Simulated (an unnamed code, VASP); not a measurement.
# Two plane-wave programs on Mg3Te

File INCAR:

```
ALGO = Fast ; EDIFF = 1E-6
ENCUT = 520 ; GGA = PE
ISIF = 2 ; ISMEAR = 0
LASPH = T ; LCHARG = F
LREAL = F ; LWAVE = F
NBANDS = 14 ; NELM = 80
PREC = Accurate ; SIGMA = 0.1
```

The input KPOINTS:

```
k-points
0
Gamma
  14 14 14
```

The input POSCAR:

```
Mg3Te
1.0
   -2.0975141184      2.0975141184      5.4961118147
    2.0975141184     -2.0975141184      5.4961118147
    2.0975141184      2.0975141184     -5.4961118147
Mg Te
3 1
Direct
    0.5000000000      0.5000000000      0.0000000000
    0.7500000000      0.2500000000      0.5000000000
    0.2500000000      0.7500000000      0.5000000000
    0.0000000000      0.0000000000      0.0000000000
```

Input for the unnamed code:

```yaml
crystal:
  lattice:
    - [-2.0975141184, 2.0975141184, 5.4961118147]
    - [2.0975141184, -2.0975141184, 5.4961118147]
    - [2.0975141184, 2.0975141184, -5.4961118147]
  atoms:
    - { symbol: Mg, position: [0.5, 0.5, 0.0] }
    - { symbol: Mg, position: [0.75, 0.25, 0.5] }
    - { symbol: Mg, position: [0.25, 0.75, 0.5] }
    - { symbol: Te, position: [0.0, 0.0, 0.0] }
basis:
  ecutwfc: 420
kpoints:
  mp_grid: { grid: [14, 14, 14] }
hamiltonian:
  xc: pbe
scf:
  occupations: { method: gaussian, width: 0.1 }
output:
  forces: true
  stress: true
  eigenvalues: true
```

Alike in both runs: task single point; functional PBE; k mesh 14 × 14 × 14; occupations gaussian, width 0.1 eV; no spin polarisation.

|  | VASP | unnamed code |
| --- | --- | --- |
| version | VASP 6.6.1 | unnamed code |
| potentials or method | VASP PAW PBE potentials, release 64 (Mg, Te) | scalar-relativistic, plane waves, PAW |
| plane-wave cutoff (eV) | 520 | 420 |
| valence electrons in the cell | 12 | 46 |

```tsv
	VASP	unnamed code	unnamed code less VASP
gap on the k mesh at the Fermi level (eV)	none	none	-
pressure (GPa)	0.6	0.7	+0.09
traceless stress, the component that is largest in VASP (GPa)	-0.35	-0.34	+0.014
```

A gap of «none» marks a metal or a gap that the smearing closes. VASP's potentials hold 12 valence electrons a cell and the unnamed code's 46, so a difference there can come from the potentials and not from the codes.

Neither program's run includes spin-orbit coupling.
